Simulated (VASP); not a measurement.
# ZrSnTe3 (Pm-3m) in VASP: a series of runs

The runs below take ZrSnTe3 through single point, with PBE.

Program: VASP 6.6.1. These are calculated values, not measurements. Logs are shortened: lines on timing, memory, paths and dates and some standing lists are left out, and cuts for length are marked.

### 1 The cell of the first run

It takes space group Pm-3m (No. 221, cubic). The conventional cell has a = 5.602 Å, b = 5.602 Å, c = 5.602 Å, α = 90.00°, β = 90.00°, γ = 90.00°. Within 5.2 Å of Sn (site symmetry m-3m) lie 12 Te at 3.96 Å and 8 Zr at 4.85 Å. Zr (site symmetry m-3m) has 6 Te at 2.80 Å within 3.7 Å. Te (site symmetry 4/mmm) has 2 Zr at 2.80 Å within 3.7 Å.

### 2 Single point, PBE

INCAR reads:

```
PREC = Accurate
ENCUT = 500
EDIFF = 1E-6
ISMEAR = 0
SIGMA = 0.05
LREAL = F
LASPH = T
NELM = 120
ALGO = Normal
ISIF = 2
LWAVE = F
LCHARG = F
GGA = PE
NBANDS = 30
GGA_COMPAT = F
```

KPOINTS reads:

```
regular mesh
0
Gamma
  4 4 4
```

POSCAR reads:

```
ZrSnTe3
1.0
    5.6021533097      0.0000000000      0.0000000000
    0.0000000000      5.6021533097      0.0000000000
    0.0000000000      0.0000000000      5.6021533097
Sn Zr Te
1 1 3
Direct
    0.0000000000      0.0000000000      0.0000000000
    0.5000000000      0.5000000000      0.5000000000
    0.5000000000      0.5000000000      0.0000000000
    0.5000000000      0.0000000000      0.5000000000
    0.0000000000      0.5000000000      0.5000000000
```

Potentials or basis: VASP PAW PBE potentials, release 64 (Sn_d, Zr_sv, Te).

Started as:

```sh
$ cat potpaw_PBE.64/Sn_d/POTCAR potpaw_PBE.64/Zr_sv/POTCAR potpaw_PBE.64/Te/POTCAR > POTCAR
$ mpirun -np 1 vasp_std > vasp.out
```

OUTCAR:

```text
PREC = Accurate
   ENCUT = 500
   EDIFF = 1E-6
   ISMEAR = 0
   LREAL = F
   LASPH = T
   NELM = 120
   ISIF = 2
   GGA = PE

 ion  position               nearest neighbor table
   1  0.000  0.000  0.000-
   2  0.500  0.500  0.500-   3 2.80   4 2.80   5 2.80   3 2.80   4 2.80   5 2.80
   3  0.500  0.500  0.000-   2 2.80   2 2.80
   4  0.500  0.000  0.500-   2 2.80   2 2.80
   5  0.000  0.500  0.500-   2 2.80   2 2.80

  LATTYP: Found a simple cubic cell.
 ALAT       =     5.6021533097

  Lattice vectors:

 A1 = (   5.6021533097,   0.0000000000,   0.0000000000)
 A2 = (   0.0000000000,   5.6021533097,   0.0000000000)
 A3 = (   0.0000000000,   0.0000000000,   5.6021533097)

Analysis of symmetry for initial positions (statically):
=====================================================================
 Subroutine PRICEL returns:
 Original cell was already a primitive cell.

 Routine SETGRP: Setting up the symmetry group for a
 simple cubic supercell.

 Subroutine GETGRP returns: Found 48 space group operations
 (whereof 48 operations were pure point group operations)
 out of a pool of 48 trial point group operations.

The static configuration has the point symmetry O_h .

Analysis of symmetry for dynamics (positions and initial velocities):
=====================================================================
 Subroutine PRICEL returns:
 Original cell was already a primitive cell.

 Routine SETGRP: Setting up the symmetry group for a
 simple cubic supercell.

 Subroutine GETGRP returns: Found 48 space group operations
 (whereof 48 operations were pure point group operations)
 out of a pool of 48 trial point group operations.

The dynamic configuration has the point symmetry O_h .

 Subroutine INISYM returns: Found 48 space group operations
 (whereof 48 operations are pure point group operations),
 and found     1 'primitive' translations

----------------------------------------------------------------------------------------

                                     Primitive cell

  volume of cell :     175.8187

  direct lattice vectors                    reciprocal lattice vectors
     5.602153310  0.000000000  0.000000000     0.178502791  0.000000000  0.000000000
     0.000000000  5.602153310  0.000000000     0.000000000  0.178502791  0.000000000
     0.000000000  0.000000000  5.602153310     0.000000000  0.000000000  0.178502791

  length of vectors
     5.602153310  5.602153310  5.602153310     0.178502791  0.178502791  0.178502791

  position of ions in fractional coordinates (direct lattice)
     0.000000000  0.000000000  0.000000000
     0.500000000  0.500000000  0.500000000
     0.500000000  0.500000000  0.000000000
     0.500000000  0.000000000  0.500000000
     0.000000000  0.500000000  0.500000000

  ion indices of the primitive-cell ions
   primitive index   ion index
                 1           1
                 2           2
                 3           3
                 4           4
                 5           5

----------------------------------------------------------------------------------------

 KPOINTS: regular mesh

Automatic generation of k-mesh.
 Grid dimensions read from file:
 generate k-points for:    4    4    4

 Generating k-lattice:

  Cartesian coordinates                     Fractional coordinates (reciprocal lattice)
     0.044625698  0.000000000  0.000000000     0.250000000  0.000000000  0.000000000
     0.000000000  0.044625698  0.000000000     0.000000000  0.250000000  0.000000000
     0.000000000  0.000000000  0.044625698     0.000000000  0.000000000  0.250000000

  Length of vectors
     0.044625698  0.044625698  0.044625698

  Shift w.r.t. Gamma in fractional coordinates (k-lattice)
     0.000000000  0.000000000  0.000000000

 Subroutine IBZKPT returns following result:
 ===========================================

 Found     10 irreducible k-points:

 Following reciprocal coordinates:
            Coordinates               Weight
  0.000000  0.000000  0.000000      1.000000
  0.250000  0.000000  0.000000      6.000000
  0.500000  0.000000  0.000000      3.000000
  0.250000  0.250000  0.000000     12.000000
  0.500000  0.250000  0.000000     12.000000
  0.500000  0.500000  0.000000      3.000000
  0.250000  0.250000  0.250000      8.000000
  0.500000  0.250000  0.250000     12.000000
  0.500000  0.500000  0.250000      6.000000
  0.500000  0.500000  0.500000      1.000000
   k-points           NKPTS =     10   k-points in BZ     NKDIM =     10   number of bands    NBANDS=     30
   number of dos      NEDOS =    301   number of ions     NIONS =      5
   total plane-waves  NPLWV =  74088
   dimension x,y,z NGX =    42 NGY =   42 NGZ =   42
   dimension x,y,z NGXF=    84 NGYF=   84 NGZF=   84
   ions per type =               1   1   3
   NGX,Y,Z   is equivalent  to a cutoff of  12.46, 12.46, 12.46 a.u.
   NGXF,Y,Z  is equivalent  to a cutoff of  24.93, 24.93, 24.93 a.u.
 SYSTEM =  unknown system
   PREC   = accura    normal or accurate (medium, high low for compatibility)
   ISTART =      0    job   : 0-new  1-cont  2-samecut
   ICHARG =      2    charge: 1-file 2-atom 10-const
   ISPIN  =      1    spin polarized calculation?
   LNONCOLLINEAR =      F non collinear calculations
   LSORBIT =      F    spin-orbit coupling
   LASPH  =      T    aspherical Exc in radial PAW
   ENCUT  =  500.0 eV  36.75 Ry    6.06 a.u.  10.21 10.21 10.21*2*pi/ulx,y,z
   NELM   =    120;   NELMIN=  2; NELMDL= -5     # of ELM steps
   EDIFF  = 0.1E-05   stopping-criterion for ELM
   LREAL  =      F    real-space projection
   EDIFFG = 0.1E-04   stopping-criterion for IOM
   NSW    =      0    number of steps for IOM
   IBRION =     -1    ionic relax: 0-MD 1-quasi-New 2-CG
   NFREE  =      0    steps in history (QN), initial steepest desc. (CG)
   ISIF   =      2    stress and relaxation
   ISYM   =      2    0-nonsym 1-usesym 2-fastsym
   POTIM  = 0.5000    time-step for ionic-motion
   TEBEG  =    0.0;   TEEND  =   0.0 temperature during run
   PSTRESS=    0.0 pullay stress
   NELECT =      44.0000    total number of electrons
   NUPDOWN=      -1.0000    fix difference up-down
   EMIN   =  10.00;   EMAX   =-10.00  energy-range for DOS
   EFERMI =   0.00;   METHOD = LEGACY
   ISMEAR =     0;   SIGMA  =   0.05  broadening in eV -4-tet -1-fermi 0-gaus
   EFERMI_NEDOS =   21; number of points for ismear=-14 and -15
   IALGO  =     38    algorithm
   IMIX   =      4    mixing-type and parameters
     AMIX     =   0.40;   BMIX     =  1.00
     AMIX_MAG =   1.60;   BMIX_MAG =  1.00
  volume/ion in A,a.u.               =      35.16       237.30
  Fermi-wavevector in a.u.,A,eV,Ry     =   1.031662  1.949558 14.481039  1.064326
  Thomas-Fermi vector in A             =   2.165821
   LORBIT       =      0    0 simple, 1 ext, 2 COOP (PROOUT), +10 PAW based schemes
   GGA     = PE    functional components
   LHFCALC =     F    Hartree Fock is set to
   AEXX    =    0.0000 exact exchange contribution
   IVDW    =     0    specifies the selected vdW correction
   LEPSILON=     F    determine dielectric tensor
   LRPA    =     F    only Hartree local field effects (RPA)
 non-spin polarized calculation
 Gauss-broadening in eV      SIGMA  =   0.05
  energy-cutoff  :      500.00
  volume of cell :      175.82
 maximum number of plane-waves:      4492
 NGX is ok and might be reduce to    42
   NGX = 21   NGY = 21   NGZ = 21

 number of electron      44.0000020 magnetization

 Free energy of the ion-electron system (eV)
  ---------------------------------------------------
  ext. energy  EPLUGINS =         0.00000000
  ---------------------------------------------------
  free energy    TOTEN  =       -22.54097598 eV

  energy without entropy =      -22.53194332  energy(sigma->0) =      -22.53645965

 E-fermi :   5.1804     XC(G=0):  -8.9416

 val. band max:        5.1671701736   @ k =   0.5000   0.0000   0.0000
 cond. band min:       5.1835158737   @ k =   0.0000   0.0000   0.0000
 fundamental gap:      0.0163457001
 Fermi energy:         5.1804022474

 k-point     1 :       0.0000    0.0000    0.0000
  band No.  band energies     occupation
      1     -44.4956      2.00000
      2     -22.5591      2.00000
      3     -22.5591      2.00000
      4     -22.5591      2.00000
      5     -17.4096      2.00000
      6     -17.4096      2.00000
[... 22 lines left out ...]
     29       7.2168      0.00000
     30       7.2168      0.00000

 k-point     2 :       0.2500    0.0000    0.0000
  band No.  band energies     occupation
      1     -44.4957      2.00000
      2     -22.5589      2.00000
      3     -22.5589      2.00000
      4     -22.5589      2.00000
      5     -17.4096      2.00000
      6     -17.4094      2.00000
[... 22 lines left out ...]
     29       6.9746      0.00000
     30       7.8547      0.00000

 k-point     3 :       0.5000    0.0000    0.0000
  band No.  band energies     occupation
      1     -44.4958      2.00000
      2     -22.5587      2.00000
      3     -22.5586      2.00000
      4     -22.5586      2.00000
      5     -17.4095      2.00000
      6     -17.4093      2.00000
[... 22 lines left out ...]
     29       7.4247      0.00000
     30       8.0466      0.00000

 k-point     4 :       0.2500    0.2500    0.0000
  band No.  band energies     occupation
      1     -44.4958      2.00000
      2     -22.5587      2.00000
      3     -22.5586      2.00000
      4     -22.5586      2.00000
      5     -17.4095      2.00000
      6     -17.4093      2.00000
[... 22 lines left out ...]
     29       7.2948      0.00000
     30       9.0914      0.00000

 k-point     5 :       0.5000    0.2500    0.0000
  band No.  band energies     occupation
      1     -44.4960      2.00000
      2     -22.5584      2.00000
      3     -22.5584      2.00000
      4     -22.5584      2.00000
      5     -17.4094      2.00000
      6     -17.4092      2.00000
[... 22 lines left out ...]
     29       7.3226      0.00000
     30       9.4617      0.00000

 k-point     6 :       0.5000    0.5000    0.0000
  band No.  band energies     occupation
      1     -44.4961      2.00000
      2     -22.5582      2.00000
      3     -22.5582      2.00000
      4     -22.5582      2.00000
      5     -17.4094      2.00000
      6     -17.4091      2.00000
[... 22 lines left out ...]
     29       7.3605      0.00000
     30      10.9780      0.00000

 k-point     7 :       0.2500    0.2500    0.2500
  band No.  band energies     occupation
      1     -44.4960      2.00000
      2     -22.5584      2.00000
      3     -22.5584      2.00000
      4     -22.5584      2.00000
      5     -17.4093      2.00000
      6     -17.4093      2.00000
[... 22 lines left out ...]
     29       9.0059      0.00000
     30       9.0059      0.00000

 k-point     8 :       0.5000    0.2500    0.2500
  band No.  band energies     occupation
      1     -44.4961      2.00000
      2     -22.5582      2.00000
      3     -22.5582      2.00000
      4     -22.5582      2.00000
      5     -17.4093      2.00000
      6     -17.4091      2.00000
[... 22 lines left out ...]
     29       8.8261      0.00000
     30       9.5981      0.00000

 k-point     9 :       0.5000    0.5000    0.2500
  band No.  band energies     occupation
      1     -44.4962      2.00000
      2     -22.5580      2.00000
      3     -22.5580      2.00000
      4     -22.5579      2.00000
      5     -17.4092      2.00000
      6     -17.4091      2.00000
[... 22 lines left out ...]
     29       8.9333      0.00000
     30      10.8330      0.00000

 k-point    10 :       0.5000    0.5000    0.5000
  band No.  band energies     occupation
      1     -44.4963      2.00000
      2     -22.5577      2.00000
      3     -22.5577      2.00000
      4     -22.5577      2.00000
      5     -17.4091      2.00000
      6     -17.4091      2.00000
[... 22 lines left out ...]
     29      10.0148      0.00000
     30      10.0148      0.00000

------------------------ aborting loop because EDIFF is reached ----------------------------------------

  FORCE on cell =-STRESS in cart. coord.  units (eV):
  Direction    XX          YY          ZZ          XY          YZ          ZX
  --------------------------------------------------------------------------------------
  -------------------------------------------------------------------------------------
  Total        0.1012718      0.1012718      0.1012718      0.0000000      0.0000000      0.0000000
  in kB        0.9228563      0.9228563      0.9228563      0.0000000      0.0000000      0.0000000
  external PRESSURE =       0.9228563 kB  Pullay stress =       0.0000000 kB

 VOLUME and BASIS-vectors are now :
 -----------------------------------------------------------------------------
  energy-cutoff  :      500.00
  volume of cell :      175.82
      direct lattice vectors                 reciprocal lattice vectors
     5.602153310  0.000000000  0.000000000     0.178502791  0.000000000  0.000000000
     0.000000000  5.602153310  0.000000000     0.000000000  0.178502791  0.000000000
     0.000000000  0.000000000  5.602153310     0.000000000  0.000000000  0.178502791

 POSITION                                       TOTAL-FORCE (eV/Angst)
 -----------------------------------------------------------------------------------
      0.00000      0.00000      0.00000         0.000000      0.000000      0.000000
      2.80108      2.80108      2.80108         0.000000      0.000000      0.000000
      2.80108      2.80108      0.00000         0.000000      0.000000      0.000000
      2.80108      0.00000      2.80108         0.000000      0.000000      0.000000
      0.00000      2.80108      2.80108         0.000000      0.000000      0.000000
 -----------------------------------------------------------------------------------
    total drift:                                0.000000     -0.000000     -0.000000

  FREE ENERGIE OF THE ION-ELECTRON SYSTEM (eV)
  ---------------------------------------------------
  free  energy   TOTEN  =       -22.5409759766 eV

  energy  without entropy=      -22.5319433153  energy(sigma->0) =      -22.53645965
```

It took 63 s on 1 thread of Intel Xeon Platinum 8559C (Emerald Rapids), shared host; peak memory 0.28 GiB.

What came out:

```
Free energy            : -22.5410 eV
Pressure               : 0.1 GPa
Band gap on the k mesh : zero (bands 22 and 23 overlap by 0.49 eV)
```

Caveat: spin-orbit coupling is left out, which moves the levels of the heavy elements.

(Continued in part 2 of 2.)
